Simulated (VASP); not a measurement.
# MoC6O6 in VASP: single point with PBE+D3(BJ)

Aim: the single point of MoC6O6 with PBE+D3(BJ).

Program: VASP 6.6.1. These are calculated values, not measurements. Logs are shortened: lines on timing, memory, paths and dates and some standing lists are left out, and cuts for length are marked.

## (1) The cell of the first run

The cell holds a molecule in a box, 13 atoms: a = 17.441 Å, b = 17.433 Å, c = 17.397 Å, α = 90.00°, β = 90.00°, γ = 90.00°.

## (2) Single point, PBE+D3(BJ)

Contents of INCAR:

```
SYSTEM = MoC6O6
ALGO = Normal ; EDIFF = 1E-6
ENCUT = 520 ; GGA = PE
GGA_COMPAT = .False. ; ISIF = 2
ISMEAR = 0 ; ISYM = 0
IVDW = 12 ; LASPH = .True.
LCHARG = .False. ; LREAL = .False.
LWAVE = .False. ; NBANDS = 49
NELM = 120 ; NELMDL = -8
PREC = Accurate ; SIGMA = 0.005
```

Contents of KPOINTS:

```
k-points
0
Gamma
  1 1 1
  0 0 0
```

Contents of POSCAR:

```
MoC6O6
1.0
   17.4406722897      0.0000000000      0.0000000000
    0.0000000000     17.4326654307      0.0000000000
    0.0000000000      0.0000000000     17.3965302512
Mo C O
1 6 6
Direct
    0.4994986249      0.5000726713      0.4995276207
    0.6173941358      0.5000957772      0.4995673267
    0.3815830434      0.4998744936      0.4997404784
    0.4994796670      0.6180397116      0.4993652151
    0.4996701876      0.3821204012      0.4995809003
    0.4996153808      0.5001760712      0.6177264983
    0.4994477283      0.4999868113      0.3813157920
    0.6833646435      0.5000420305      0.4996796416
    0.3156135096      0.4996970652      0.4999523647
    0.4995464068      0.6840401129      0.4992488153
    0.4998141631      0.3161197104      0.4995805902
    0.4997147027      0.5002186069      0.6838643581
    0.4994534385      0.4999486038      0.3151781829
```

Potentials or basis: VASP PAW PBE potentials, release 64 (Mo_sv, C, O).

The run is started by

```sh
$ cat potpaw_PBE.64/Mo_sv/POTCAR potpaw_PBE.64/C/POTCAR potpaw_PBE.64/O/POTCAR > POTCAR
$ mpirun -np 1 vasp_gam > vasp.out
```

OUTCAR:

```text
SYSTEM = MoC6O6
   EDIFF = 1E-6
   ENCUT = 520
   GGA = PE
   ISIF = 2
   ISMEAR = 0
   ISYM = 0
   IVDW = 12
   LASPH = .True.
   LREAL = .False.
   NELM = 120
   NELMDL = -8
   PREC = Accurate
 IVDW          = 12

 ion  position               nearest neighbor table
   1  0.499  0.500  0.500-   2 2.06   5 2.06   6 2.06   7 2.06   4 2.06   3 2.06
   2  0.617  0.500  0.500-   8 1.15   1 2.06
   3  0.382  0.500  0.500-   9 1.15   1 2.06
   4  0.499  0.618  0.499-  10 1.15   1 2.06
   5  0.500  0.382  0.500-  11 1.15   1 2.06
   6  0.500  0.500  0.618-  12 1.15   1 2.06
   7  0.499  0.500  0.381-  13 1.15   1 2.06
   8  0.683  0.500  0.500-   2 1.15
   9  0.316  0.500  0.500-   3 1.15
  10  0.500  0.684  0.499-   4 1.15
  11  0.500  0.316  0.500-   5 1.15
  12  0.500  0.500  0.684-   6 1.15
  13  0.499  0.500  0.315-   7 1.15

IMPORTANT INFORMATION: All symmetrisations will be switched off!
NOSYMM: (Re-)initialisation of all symmetry stuff for point group C_1.

----------------------------------------------------------------------------------------

                                     Primitive cell

  volume of cell :    5289.1959

  direct lattice vectors                    reciprocal lattice vectors
    17.440672290  0.000000000  0.000000000     0.057337239  0.000000000  0.000000000
     0.000000000 17.432665431  0.000000000     0.000000000  0.057363574  0.000000000
     0.000000000  0.000000000 17.396530251     0.000000000  0.000000000  0.057482727

  length of vectors
    17.440672290 17.432665431 17.396530251     0.057337239  0.057363574  0.057482727

  position of ions in fractional coordinates (direct lattice)
     0.499498625  0.500072671  0.499527621
     0.617394136  0.500095777  0.499567327
     0.381583043  0.499874494  0.499740478
     0.499479667  0.618039712  0.499365215
     0.499670188  0.382120401  0.499580900
     0.499615381  0.500176071  0.617726498
     0.499447728  0.499986811  0.381315792
     0.683364643  0.500042030  0.499679642
     0.315613510  0.499697065  0.499952365
     0.499546407  0.684040113  0.499248815
     0.499814163  0.316119710  0.499580590
     0.499714703  0.500218607  0.683864358
     0.499453438  0.499948604  0.315178183

  ion indices of the primitive-cell ions
   primitive index   ion index
                 1           1
                 2           2
                 3           3
                 4           4
                 5           5
                 6           6
                 7           7
                 8           8
                 9           9
                10          10
                11          11
                12          12
                13          13

----------------------------------------------------------------------------------------

 KPOINTS: k-points

Automatic generation of k-mesh.
 Grid dimensions read from file:
 generate k-points for:    1    1    1

 Generating k-lattice:

  Cartesian coordinates                     Fractional coordinates (reciprocal lattice)
     0.057337239  0.000000000  0.000000000     1.000000000  0.000000000  0.000000000
     0.000000000  0.057363574  0.000000000     0.000000000  1.000000000  0.000000000
     0.000000000  0.000000000  0.057482727     0.000000000  0.000000000  1.000000000

  Length of vectors
     0.057337239  0.057363574  0.057482727

  Shift w.r.t. Gamma in fractional coordinates (k-lattice)
     0.000000000  0.000000000  0.000000000

 Subroutine IBZKPT returns following result:
 ===========================================

 Found      1 irreducible k-points:

 Following reciprocal coordinates:
            Coordinates               Weight
  0.000000  0.000000  0.000000      1.000000
   k-points           NKPTS =      1   k-points in BZ     NKDIM =      1   number of bands    NBANDS=     49
   number of dos      NEDOS =    301   number of ions     NIONS =     13
   total plane-waves  NPLWV = ******
   dimension x,y,z NGX =   140 NGY =  140 NGZ =  140
   dimension x,y,z NGXF=   280 NGYF=  280 NGZF=  280
   ions per type =               1   6   6
   NGX,Y,Z   is equivalent  to a cutoff of  13.34, 13.35, 13.38 a.u.
   NGXF,Y,Z  is equivalent  to a cutoff of  26.69, 26.70, 26.76 a.u.
 SYSTEM =  MoC6O6
   PREC   = accura    normal or accurate (medium, high low for compatibility)
   ISTART =      0    job   : 0-new  1-cont  2-samecut
   ICHARG =      2    charge: 1-file 2-atom 10-const
   ISPIN  =      1    spin polarized calculation?
   LNONCOLLINEAR =      F non collinear calculations
   LSORBIT =      F    spin-orbit coupling
   LASPH  =      T    aspherical Exc in radial PAW
   ENCUT  =  520.0 eV  38.22 Ry    6.18 a.u.  32.43 32.41 32.35*2*pi/ulx,y,z
   NELM   =    120;   NELMIN=  2; NELMDL= -8     # of ELM steps
   EDIFF  = 0.1E-05   stopping-criterion for ELM
   LREAL  =      F    real-space projection
   EDIFFG = 0.1E-04   stopping-criterion for IOM
   NSW    =      0    number of steps for IOM
   IBRION =     -1    ionic relax: 0-MD 1-quasi-New 2-CG
   NFREE  =      0    steps in history (QN), initial steepest desc. (CG)
   ISIF   =      2    stress and relaxation
   ISYM   =      0    0-nonsym 1-usesym 2-fastsym
   POTIM  = 0.5000    time-step for ionic-motion
   TEBEG  =    0.0;   TEEND  =   0.0 temperature during run
   PSTRESS=    0.0 pullay stress
   NELECT =      74.0000    total number of electrons
   NUPDOWN=      -1.0000    fix difference up-down
   EMIN   =  10.00;   EMAX   =-10.00  energy-range for DOS
   EFERMI =   0.00;   METHOD = LEGACY
   ISMEAR =     0;   SIGMA  =   0.01  broadening in eV -4-tet -1-fermi 0-gaus
   EFERMI_NEDOS =   21; number of points for ismear=-14 and -15
   IALGO  =     38    algorithm
   IMIX   =      4    mixing-type and parameters
     AMIX     =   0.40;   BMIX     =  1.00
     AMIX_MAG =   1.60;   BMIX_MAG =  1.00
  volume/ion in A,a.u.               =     406.86      2745.64
  Fermi-wavevector in a.u.,A,eV,Ry     =   0.394477  0.745454  2.117236  0.155612
  Thomas-Fermi vector in A             =   1.339260
   LORBIT       =      0    0 simple, 1 ext, 2 COOP (PROOUT), +10 PAW based schemes
   GGA     = PE    functional components
   LHFCALC =     F    Hartree Fock is set to
   AEXX    =    0.0000 exact exchange contribution
   IVDW    =    12    specifies the selected vdW correction
   LEPSILON=     F    determine dielectric tensor
   LRPA    =     F    only Hartree local field effects (RPA)
 non-spin polarized calculation
 Gauss-broadening in eV      SIGMA  =   0.01
  energy-cutoff  :      520.00
  volume of cell :     5289.20
 maximum number of plane-waves:     71281
 NGX is ok and might be reduce to   140
   NGX = 65   NGY = 65   NGZ = 65

 number of electron      73.9999996 magnetization

 Free energy of the ion-electron system (eV)
  ---------------------------------------------------
  ext. energy  EPLUGINS =         0.00000000
  ---------------------------------------------------
  free energy    TOTEN  =      -105.15480563 eV

  energy without entropy =     -105.15480563  energy(sigma->0) =     -105.15480563

 E-fermi :  -6.1980     XC(G=0):  -0.5200

 val. band max:       -6.2688573628   @ k =   0.0000   0.0000   0.0000
 cond. band min:      -2.6839994457   @ k =   0.0000   0.0000   0.0000
 fundamental gap:      3.5848579170
 Fermi energy:        -6.1979609091

 k-point     1 :       0.0000    0.0000    0.0000
  band No.  band energies     occupation
      1     -65.1272      2.00000
      2     -39.3733      2.00000
      3     -39.3732      2.00000
      4     -39.3731      2.00000
      5     -28.8029      2.00000
      6     -28.7865      2.00000
      7     -28.7865      2.00000
      8     -28.7864      2.00000
      9     -28.7829      2.00000
     10     -28.7829      2.00000
     11     -14.6780      2.00000
     12     -14.0093      2.00000
     13     -14.0093      2.00000
     14     -13.7980      2.00000
     15     -13.7979      2.00000
     16     -13.7978      2.00000
     17     -11.9324      2.00000
     18     -11.7522      2.00000
     19     -11.7521      2.00000
     20     -11.7520      2.00000
     21     -11.5447      2.00000
     22     -11.5446      2.00000
     23     -11.5445      2.00000
     24     -11.4882      2.00000
     25     -11.4881      2.00000
     26     -11.3617      2.00000
     27     -11.3616      2.00000
     28     -11.3615      2.00000
     29     -11.2249      2.00000
     30     -11.2249      2.00000
     31     -11.2249      2.00000
     32      -9.8795      2.00000
     33      -9.8793      2.00000
     34      -9.8792      2.00000
     35      -6.2691      2.00000
     36      -6.2690      2.00000
     37      -6.2689      2.00000
     38      -2.6840      0.00000
     39      -2.6838      0.00000
     40      -2.6836      0.00000
     41      -2.1617      0.00000
     42      -2.1615      0.00000
     43      -2.1612      0.00000
     44      -1.0954      0.00000
     45      -1.0954      0.00000
     46      -1.0953      0.00000
     47      -0.3691      0.00000
     48      -0.2867      0.00000
     49      -0.2867      0.00000

------------------------ aborting loop because EDIFF is reached ----------------------------------------

 Edisp (eV)   -0.53983

 E8    (eV) :    -0.1993

  FORCE on cell =-STRESS in cart. coord.  units (eV):
  Direction    XX          YY          ZZ          XY          YZ          ZX
  --------------------------------------------------------------------------------------
  -------------------------------------------------------------------------------------
  Total       1.64183     1.64107     1.64053    -0.00013     0.00022     0.00005
  in kB       0.49734     0.49711     0.49694    -0.00004     0.00007     0.00002
  external pressure =        0.50 kB  Pullay stress =        0.00 kB

 VOLUME and BASIS-vectors are now :
 -----------------------------------------------------------------------------
  energy-cutoff  :      520.00
  volume of cell :     5289.20
      direct lattice vectors                 reciprocal lattice vectors
    17.440672290  0.000000000  0.000000000     0.057337239  0.000000000  0.000000000
     0.000000000 17.432665431  0.000000000     0.000000000  0.057363574  0.000000000
     0.000000000  0.000000000 17.396530251     0.000000000  0.000000000  0.057482727

 POSITION                                       TOTAL-FORCE (eV/Angst)
 -----------------------------------------------------------------------------------
      8.71159      8.71760      8.69005         0.000301     -0.000241      0.000336
     10.76777      8.71800      8.69074        -0.843932      0.000520     -0.001635
      6.65506      8.71414      8.69375         0.845658      0.002734     -0.002889
      8.71126     10.77408      8.68722        -0.000708     -0.845156      0.002048
      8.71458      6.66138      8.69097        -0.002320      0.844372     -0.000207
      8.71363      8.71940     10.74630        -0.001288     -0.000814     -0.844312
      8.71070      8.71610      6.63357        -0.000177      0.000714      0.845599
     11.91834      8.71707      8.69269         0.837390      0.000118      0.000441
      5.50451      8.71105      8.69744        -0.835890     -0.001803      0.001760
      8.71243     11.92464      8.68520        -0.000449      0.835710     -0.001754
      8.71710      5.51081      8.69097         0.001301     -0.836585      0.000042
      8.71536      8.72014     11.89687         0.000572      0.001076      0.836555
      8.71080      8.71544      5.48301        -0.000457     -0.000646     -0.835983
 -----------------------------------------------------------------------------------
    total drift:                                0.000868     -0.000307     -0.000325

  FREE ENERGIE OF THE ION-ELECTRON SYSTEM (eV)
  ---------------------------------------------------
  free  energy   TOTEN  =      -105.6946314675 eV

  energy  without entropy=     -105.6946314675  energy(sigma->0) =     -105.69463147
```

Wall time 14 min (1 thread of Intel Xeon Platinum 8375C at 2.90GHz (Ice Lake), shared host); peak memory 4.1 GiB.

Results:

```
Free energy                     : -105.6946 eV
Largest force                   : 0.846 eV/Å
Gap between the frontier levels : 3.58 eV
Dispersion energy per atom      : -0.042 eV
```

Forces on the atoms (eV/Å):
```
Mo   0.000  0.000  0.000
C   -0.844  0.001 -0.002
C    0.846  0.003 -0.003
C   -0.001 -0.845  0.002
C   -0.002  0.844  0.000
C   -0.001 -0.001 -0.844
C    0.000  0.001  0.846
O    0.837  0.000  0.000
O   -0.836 -0.002  0.002
O    0.000  0.836 -0.002
O    0.001 -0.837  0.000
O    0.001  0.001  0.837
O    0.000 -0.001 -0.836
```

Levels at points of the mesh, in eV from the valence-band top:
```tsv
k point	band 33	band 34	band 35	band 36	band 37	band 38	band 39	band 40	band 41	band 42
(0.00, 0.00, 0.00)	-3.61	-3.61	0.00	0.00	0.00	3.58	3.59	3.59	4.11	4.11
```
